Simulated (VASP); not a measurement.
# In2SiS5 (P6/mmm) in VASP: single point with PBE

Aim: the single point of In2SiS5 with PBE.

Everything below comes from runs of VASP 6.6.1. Logs are shortened: lines on timing, memory, paths and dates and some standing lists are left out, and cuts for length are marked.

## (1) The cell of the first run

It takes space group P6/mmm (No. 191, hexagonal). Conventional cell: a = 4.510 Å, b = 4.510 Å, c = 10.898 Å, α = 90.00°, β = 90.00°, γ = 120.00°. Within 3.5 Å of In (site symmetry 6mm) lie 1 S at 2.63 Å and 1 Si at 2.82 Å. Si (site symmetry 6/mmm) has 6 S at 2.60 Å and 2 In at 2.82 Å within 3.4 Å. S (site symmetry -6m2) has 3 Si at 2.60 Å and 3 S at 2.60 Å within 3.4 Å. S (site symmetry 6/mmm) has 6 S at 2.60 Å and 2 In at 2.63 Å within 3.4 Å. Within 3.4 Å of S (site symmetry -6m2) lie 6 S at 2.60 Å.

The cell was generated, and may not be a known phase.

## (2) Single point, PBE

Input file INCAR:

```
ALGO = Normal
EDIFF = 1E-6
ENCUT = 500
GGA = PE
GGA_COMPAT = False
ISIF = 2
ISMEAR = 0
LASPH = True
LCHARG = False
LREAL = False
LWAVE = False
NBANDS = 40
NELM = 120
PREC = Accurate
SIGMA = 0.15
```

Input file KPOINTS:

```
k-points
0
Gamma
  3 3 2
```

Input file POSCAR:

```
In2SiS5
1.0
    4.5097411306     -0.0000000026      0.0000000000
   -2.2548705630      3.9055503849      0.0000000000
    0.0000000000      0.0000000000     10.8979725863
In Si S
2 1 5
Direct
    0.0000000000      0.0000000000      0.7585109921
    0.0000000000      0.0000000000      0.2414890079
    0.0000000000      0.0000000000      0.5000000000
    0.3333333333      0.6666666667      0.5000000000
    0.6666666667      0.3333333333      0.5000000000
    0.0000000000      0.0000000000      0.0000000000
    0.3333333333      0.6666666667      0.0000000000
    0.6666666667      0.3333333333      0.0000000000
```

Potentials or basis: VASP PAW PBE potentials, release 64 (In_d, Si, S).

Command:

```sh
$ cat potpaw_PBE.64/In_d/POTCAR potpaw_PBE.64/Si/POTCAR potpaw_PBE.64/S/POTCAR > POTCAR
$ mpirun -np 1 vasp_std > vasp.out
```

OUTCAR:

```text
EDIFF = 1E-6
   ENCUT = 500
   GGA = PE
   ISIF = 2
   ISMEAR = 0
   LASPH = True
   LREAL = False
   NELM = 120
   PREC = Accurate

 ion  position               nearest neighbor table
   1  0.000  0.000  0.759-   6 2.63   3 2.82
   2  0.000  0.000  0.241-   6 2.63   3 2.82
   3  0.000  0.000  0.500-   4 2.60   5 2.60   4 2.60   5 2.60   5 2.60   4 2.60   1 2.82   2 2.82

   4  0.333  0.667  0.500-   3 2.60   5 2.60   5 2.60   3 2.60   3 2.60   5 2.60
   5  0.667  0.333  0.500-   3 2.60   4 2.60   4 2.60   3 2.60   3 2.60   4 2.60
   6  0.000  0.000  0.000-   7 2.60   8 2.60   7 2.60   8 2.60   8 2.60   7 2.60   1 2.63   2 2.63

   7  0.333  0.667  0.000-   6 2.60   8 2.60   8 2.60   6 2.60   6 2.60   8 2.60
   8  0.667  0.333  0.000-   6 2.60   7 2.60   7 2.60   6 2.60   6 2.60   7 2.60

  LATTYP: Found a hexagonal cell.
 ALAT       =     4.5097411306
 C/A-ratio  =     2.4165406108

  Lattice vectors:

 A1 = (   4.5097411306,  -0.0000000026,   0.0000000000)
 A2 = (  -2.2548705630,   3.9055503849,   0.0000000000)
 A3 = (   0.0000000000,   0.0000000000,  10.8979725863)

Analysis of symmetry for initial positions (statically):
=====================================================================
 Subroutine PRICEL returns:
 Original cell was already a primitive cell.

 Routine SETGRP: Setting up the symmetry group for a
 hexagonal supercell.

 Subroutine GETGRP returns: Found 24 space group operations
 (whereof 24 operations were pure point group operations)
 out of a pool of 24 trial point group operations.

The static configuration has the point symmetry D_6h.

Analysis of symmetry for dynamics (positions and initial velocities):
=====================================================================
 Subroutine PRICEL returns:
 Original cell was already a primitive cell.

 Routine SETGRP: Setting up the symmetry group for a
 hexagonal supercell.

 Subroutine GETGRP returns: Found 24 space group operations
 (whereof 24 operations were pure point group operations)
 out of a pool of 24 trial point group operations.

The dynamic configuration has the point symmetry D_6h.

 Subroutine INISYM returns: Found 24 space group operations
 (whereof 24 operations are pure point group operations),
 and found     1 'primitive' translations

----------------------------------------------------------------------------------------

                                     Primitive cell

  volume of cell :     191.9462

  direct lattice vectors                    reciprocal lattice vectors
     4.509741131 -0.000000003  0.000000000     0.221742218  0.128022929  0.000000000
    -2.254870563  3.905550385  0.000000000     0.000000000  0.256045858  0.000000000
     0.000000000  0.000000000 10.897972586     0.000000000  0.000000000  0.091760187

  length of vectors
     4.509741131  4.509741131 10.897972586     0.256045858  0.256045858  0.091760187

  position of ions in fractional coordinates (direct lattice)
     0.000000000  0.000000000  0.758510992
     0.000000000  0.000000000  0.241489008
     0.000000000  0.000000000  0.500000000
     0.333333333  0.666666667  0.500000000
     0.666666667  0.333333333  0.500000000
     0.000000000  0.000000000  0.000000000
     0.333333333  0.666666667  0.000000000
     0.666666667  0.333333333  0.000000000

  ion indices of the primitive-cell ions
   primitive index   ion index
                 1           1
                 2           2
                 3           3
                 4           4
                 5           5
                 6           6
                 7           7
                 8           8

----------------------------------------------------------------------------------------

 KPOINTS: k-points

Automatic generation of k-mesh.
 Grid dimensions read from file:
 generate k-points for:    3    3    2

 Generating k-lattice:

  Cartesian coordinates                     Fractional coordinates (reciprocal lattice)
     0.073914073  0.042674310  0.000000000     0.333333333 -0.000000000  0.000000000
     0.000000000  0.085348619  0.000000000     0.000000000  0.333333333  0.000000000
     0.000000000  0.000000000  0.045880093     0.000000000  0.000000000  0.500000000

  Length of vectors
     0.085348619  0.085348619  0.045880093

  Shift w.r.t. Gamma in fractional coordinates (k-lattice)
     0.000000000  0.000000000  0.000000000

 Subroutine IBZKPT returns following result:
 ===========================================

 Found      6 irreducible k-points:

 Following reciprocal coordinates:
            Coordinates               Weight
  0.000000  0.000000  0.000000      1.000000
  0.333333  0.000000  0.000000      6.000000
  0.333333  0.333333  0.000000      2.000000
  0.000000  0.000000  0.500000      1.000000
  0.333333  0.000000  0.500000      6.000000
  0.333333  0.333333  0.500000      2.000000
   k-points           NKPTS =      6   k-points in BZ     NKDIM =      6   number of bands    NBANDS=     40
   number of dos      NEDOS =    301   number of ions     NIONS =      8
   total plane-waves  NPLWV = 103680
   dimension x,y,z NGX =    36 NGY =   36 NGZ =   80
   dimension x,y,z NGXF=    72 NGYF=   72 NGZF=  160
   ions per type =               2   1   5
   NGX,Y,Z   is equivalent  to a cutoff of  13.27, 13.27, 12.20 a.u.
   NGXF,Y,Z  is equivalent  to a cutoff of  26.54, 26.54, 24.41 a.u.
 SYSTEM =  unknown system
   PREC   = accura    normal or accurate (medium, high low for compatibility)
   ISTART =      0    job   : 0-new  1-cont  2-samecut
   ICHARG =      2    charge: 1-file 2-atom 10-const
   ISPIN  =      1    spin polarized calculation?
   LNONCOLLINEAR =      F non collinear calculations
   LSORBIT =      F    spin-orbit coupling
   LASPH  =      T    aspherical Exc in radial PAW
   ENCUT  =  500.0 eV  36.75 Ry    6.06 a.u.   8.22  8.22 19.87*2*pi/ulx,y,z
   NELM   =    120;   NELMIN=  2; NELMDL= -5     # of ELM steps
   EDIFF  = 0.1E-05   stopping-criterion for ELM
   LREAL  =      F    real-space projection
[... 7 lines left out ...]
   TEBEG  =    0.0;   TEEND  =   0.0 temperature during run
   PSTRESS=    0.0 pullay stress
   NELECT =      60.0000    total number of electrons
   NUPDOWN=      -1.0000    fix difference up-down
   EMIN   =  10.00;   EMAX   =-10.00  energy-range for DOS
   EFERMI =   0.00;   METHOD = LEGACY
   ISMEAR =     0;   SIGMA  =   0.15  broadening in eV -4-tet -1-fermi 0-gaus
   EFERMI_NEDOS =   21; number of points for ismear=-14 and -15
   IALGO  =     38    algorithm
   IMIX   =      4    mixing-type and parameters
     AMIX     =   0.40;   BMIX     =  1.00
     AMIX_MAG =   1.60;   BMIX_MAG =  1.00
  volume/ion in A,a.u.               =      23.99       161.91
  Fermi-wavevector in a.u.,A,eV,Ry     =   1.111046  2.099573 16.795349  1.234423
  Thomas-Fermi vector in A             =   2.247605
   LORBIT       =      0    0 simple, 1 ext, 2 COOP (PROOUT), +10 PAW based schemes
   GGA     = PE    functional components
   LHFCALC =     F    Hartree Fock is set to
   AEXX    =    0.0000 exact exchange contribution
   IVDW    =     0    specifies the selected vdW correction
   LEPSILON=     F    determine dielectric tensor
   LRPA    =     F    only Hartree local field effects (RPA)
 non-spin polarized calculation
 Gauss-broadening in eV      SIGMA  =   0.15
  energy-cutoff  :      500.00
  volume of cell :      191.95
 maximum number of plane-waves:      4905
 NGX is ok and might be reduce to    36

 number of electron      59.9999996 magnetization

 Free energy of the ion-electron system (eV)
  ---------------------------------------------------
  ext. energy  EPLUGINS =         0.00000000
  ---------------------------------------------------
  free energy    TOTEN  =       -27.30442280 eV

  energy without entropy =      -27.25463037  energy(sigma->0) =      -27.27952658

 E-fermi :   4.9737     XC(G=0):  -9.1657

 val. band max:        4.9355266213   @ k =   0.3333   0.3333   0.5000
 cond. band min:       5.0390092210   @ k =   0.3333   0.0000   0.5000
 fundamental gap:      0.1034825997
 Fermi energy:         4.9736843050

 k-point     1 :       0.0000    0.0000    0.0000
  band No.  band energies     occupation
      1     -11.2751      2.00000
      2     -10.0705      2.00000
      3      -9.9168      2.00000
      4      -9.9168      2.00000
      5      -9.9165      2.00000
      6      -9.9165      2.00000
[... 32 lines left out ...]
     39       9.6006      0.00000
     40      11.5817      0.00000

 k-point     2 :       0.3333    0.0000    0.0000
  band No.  band energies     occupation
      1     -10.5088      2.00000
      2      -9.9194      2.00000
      3      -9.9182      2.00000
      4      -9.9037      2.00000
      5      -9.9035      2.00000
      6      -9.8823      2.00000
[... 32 lines left out ...]
     39       8.4557      0.00000
     40       8.9308      0.00000

 k-point     3 :       0.3333    0.3333    0.0000
  band No.  band energies     occupation
      1     -10.1190      2.00000
      2      -9.9093      2.00000
      3      -9.9093      2.00000
      4      -9.9076      2.00000
      5      -9.9076      2.00000
      6      -9.8799      2.00000
[... 32 lines left out ...]
     39       8.8910      0.00000
     40      10.5477      0.00000

 k-point     4 :       0.0000    0.0000    0.5000
  band No.  band energies     occupation
      1     -11.2736      2.00000
      2     -10.1009      2.00000
      3      -9.9167      2.00000
      4      -9.9167      2.00000
      5      -9.9166      2.00000
      6      -9.9166      2.00000
[... 32 lines left out ...]
     39      10.0467      0.00000
     40      10.7701      0.00000

 k-point     5 :       0.3333    0.0000    0.5000
  band No.  band energies     occupation
      1     -10.5049      2.00000
      2      -9.9190      2.00000
      3      -9.9188      2.00000
      4      -9.9062      2.00000
      5      -9.9036      2.00000
      6      -9.9035      2.00000
[... 32 lines left out ...]
     39       8.8268      0.00000
     40       9.9815      0.00000

 k-point     6 :       0.3333    0.3333    0.5000
  band No.  band energies     occupation
      1     -10.1108      2.00000
      2      -9.9090      2.00000
      3      -9.9090      2.00000
      4      -9.9081      2.00000
      5      -9.9081      2.00000
      6      -9.8905      2.00000
[... 32 lines left out ...]
     39      10.5960      0.00000
     40      10.5960      0.00000

------------------------ aborting loop because EDIFF is reached ----------------------------------------

  FORCE on cell =-STRESS in cart. coord.  units (eV):
  Direction    XX          YY          ZZ          XY          YZ          ZX
  --------------------------------------------------------------------------------------
  -------------------------------------------------------------------------------------
  Total       -0.0472352     -0.0472352     -0.2119518     -0.0000000      0.0000000      0.0000000
  in kB       -0.3942729     -0.3942729     -1.7691642     -0.0000000      0.0000000      0.0000000
  external PRESSURE =      -0.8525700 kB  Pullay stress =       0.0000000 kB

 VOLUME and BASIS-vectors are now :
 -----------------------------------------------------------------------------
  energy-cutoff  :      500.00
  volume of cell :      191.95
      direct lattice vectors                 reciprocal lattice vectors
     4.509741131 -0.000000003  0.000000000     0.221742218  0.128022929  0.000000000
    -2.254870563  3.905550385  0.000000000     0.000000000  0.256045858  0.000000000
     0.000000000  0.000000000 10.897972586     0.000000000  0.000000000  0.091760187

 POSITION                                       TOTAL-FORCE (eV/Angst)
 -----------------------------------------------------------------------------------
      0.00000      0.00000      8.26623        -0.000000      0.000000     -0.084563
      0.00000      0.00000      2.63174        -0.000000      0.000000      0.084563
      0.00000      0.00000      5.44899        -0.000000      0.000000     -0.000000
      0.00000      2.60370      5.44899        -0.000000     -0.000000     -0.000000
      2.25487      1.30185      5.44899         0.000000      0.000000     -0.000000
      0.00000      0.00000      0.00000        -0.000000      0.000000     -0.000000
      0.00000      2.60370      0.00000        -0.000000      0.000000     -0.000000
      2.25487      1.30185      0.00000         0.000000     -0.000000     -0.000000
 -----------------------------------------------------------------------------------
    total drift:                                0.000000     -0.000000      0.000000

  FREE ENERGIE OF THE ION-ELECTRON SYSTEM (eV)
  ---------------------------------------------------
  free  energy   TOTEN  =       -27.3044227962 eV

  energy  without entropy=      -27.2546303660  energy(sigma->0) =      -27.27952658
```

Wall time 2.2 min (1 thread of Intel Xeon 8481C, shared host); peak memory 0.31 GiB.

Results:

```yaml
Free_energy: -27.3044 eV
Pressure: -0.1 GPa
Largest_force: 0.085 eV/Å
Band_gap_on_the_k_mesh: zero (bands 30 and 31 overlap by 1.07 eV)
```

Forces in eV/Å, atoms in the order of the input:
```
In   0.000  0.000 -0.085
In   0.000  0.000  0.085
Si   0.000  0.000  0.000
S    0.000  0.000  0.000
S    0.000  0.000  0.000
S    0.000  0.000  0.000
S    0.000  0.000  0.000
S    0.000  0.000  0.000
```

Levels at points of the mesh, in eV from the Fermi level:
| k point | band 27 | band 28 | band 29 | band 30 | band 31 | band 32 | band 33 | band 34 |
| --- | --- | --- | --- | --- | --- | --- | --- | --- |
| (0.00, 0.00, 0.00) | -3.38 | -1.85 | -1.09 | -0.27 | -0.06 | 2.00 | 2.57 | 3.09 |
| (0.00, 0.00, 0.50) | -2.85 | -2.18 | -1.25 | -0.26 | -0.08 | 0.88 | 3.48 | 3.48 |

Caveat: the k points lie up to 0.54 Å⁻¹ apart, too coarse for converged energies and pressures of a metal; spin-orbit coupling is left out, which moves the levels of the heavy elements.

The gap in the log of VASP goes by the Fermi energy; the results here count the filled bands.